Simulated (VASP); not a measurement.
Write the native input for VASP 6.6.1 that does the following.

- Task: single point
- Functional: LDA
- Potentials or basis: VASP PAW LDA potentials, release 64 (Na_pv, F)
- Cutoff: 600 eV
- k mesh: 8 × 8 × 6
- Occupations: gaussian, width 0.02 eV
- Spin: no spin polarisation
- Dipole correction: no
- Further INCAR settings: ALGO = Normal; EDIFF = 1e-06; NBANDS = 22

The structure of NaF lies in POSCAR:

```
NaF
1.0
    3.1835806918      0.0000000000      0.0000000000
    0.0000000000      3.1835806918      0.0000000000
    0.0000000000      0.0000000000      4.5022629870
Na F
2 2
Direct
    0.0000000000      0.0000000000      0.0000000000
    0.5000000000      0.5000000000      0.5000000000
    0.5000000000      0.5000000000      0.0000000000
    0.0000000000      0.0000000000      0.5000000000
```

One way to write it, as run:

INCAR

```
ALGO = Normal ; EDIFF = 1E-6
ENCUT = 600 ; GGA_COMPAT = False
ISIF = 2 ; ISMEAR = 0
LASPH = True ; LCHARG = False
LREAL = False ; LWAVE = False
NBANDS = 22 ; NELM = 120
PREC = Accurate ; SIGMA = 0.02
```

KPOINTS

```
k-points
0
Gamma
  8 8 6
```

Potentials or basis: VASP PAW LDA potentials, release 64 (Na_pv, F).

The run is started by

```bash
$ cat potpaw_LDA.64/Na_pv/POTCAR potpaw_LDA.64/F/POTCAR > POTCAR
$ mpirun -np 1 vasp_std > vasp.out
```

It gave:

```json
{
 "Pressure": "-0.1 GPa",
 "Band gap on the k mesh": "6.44 eV"
}
```

It took 85 s on 1 thread of Intel(R) Xeon(R) Processor (Emerald Rapids), with other jobs on the host, peak memory 0.18 GiB.
